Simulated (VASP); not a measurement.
Wanted: the native input for a VASP 6.6.1 run.

```
Task                   : single point
Functional             : r2SCAN
Potentials or basis    : VASP PAW PBE potentials, release 64 (Ga_d, Sb)
Cutoff                 : 520 eV
k mesh                 : 6 × 6 × 6
Occupations            : gaussian, width 0.02 eV
Spin                   : no spin polarisation
Dipole correction      : no
Further INCAR settings : ALGO = Normal; EDIFF = 1e-06; NBANDS = 16
```

Crystal: GaSb.

```
CELL_PARAMETERS angstrom
0.03059 3.07430 3.07430
3.07430 0.03059 3.07430
3.07430 3.07430 0.03059
ATOMIC_POSITIONS crystal
Ga 0.00000 0.00000 0.00000
Sb 0.25000 0.25000 0.25000
```

These files were run (other wordings do the same):

POSCAR

```
GaSb
1.0
    0.0305900000      3.0742950000      3.0742950000
    3.0742950000      0.0305900000      3.0742950000
    3.0742950000      3.0742950000      0.0305900000
Ga Sb
1 1
Direct
    0.0000000000      0.0000000000      0.0000000000
    0.2500000000      0.2500000000      0.2500000000
```

INCAR.step1

```
SYSTEM = GaSb
ALGO = Normal ; EDIFF = 1E-4
ENCUT = 520 ; GGA = PE
ISMEAR = 0 ; LASPH = .TRUE.
LCHARG = .FALSE. ; LREAL = .FALSE.
LWAVE = .TRUE. ; NBANDS = 16
NELM = 80 ; PREC = Accurate
SIGMA = 0.02
```

INCAR.step2

```
SYSTEM = GaSb
ALGO = Normal ; EDIFF = 1E-6
ENCUT = 520 ; ISIF = 2
ISMEAR = 0 ; ISTART = 1
LASPH = .TRUE. ; LCHARG = .FALSE.
LMIXTAU = .TRUE. ; LREAL = .FALSE.
LWAVE = .FALSE. ; METAGGA = R2SCAN
NBANDS = 16 ; NELM = 80
PREC = Accurate ; SIGMA = 0.02
```

KPOINTS

```
k-points
0
G
  6 6 6
  0 0 0
```

Potentials or basis: VASP PAW PBE potentials, release 64 (Ga_d, Sb).

Launch:

```sh
$ cat potpaw_PBE.64/Ga_d/POTCAR potpaw_PBE.64/Sb/POTCAR > POTCAR
$ cp INCAR.step1 INCAR
$ mpirun -np 1 vasp_std > vasp.out
$ cp INCAR.step2 INCAR
$ mpirun -np 1 vasp_std > vasp.out
```

It gave:

The pressure is 0.5 GPa, the largest force is 0.112 eV/Å and the band gap on the k mesh is 0.43 eV, direct.

Caveat: the PAW data sets were made with another functional, which shifts forces and pressure a little; spin-orbit coupling is left out, which moves the levels of the heavy elements.

Wall time 110 s on 1 thread of AMD EPYC 7R43 64-Core Processor (Zen 3) (shared host), peak memory 0.17 GiB.
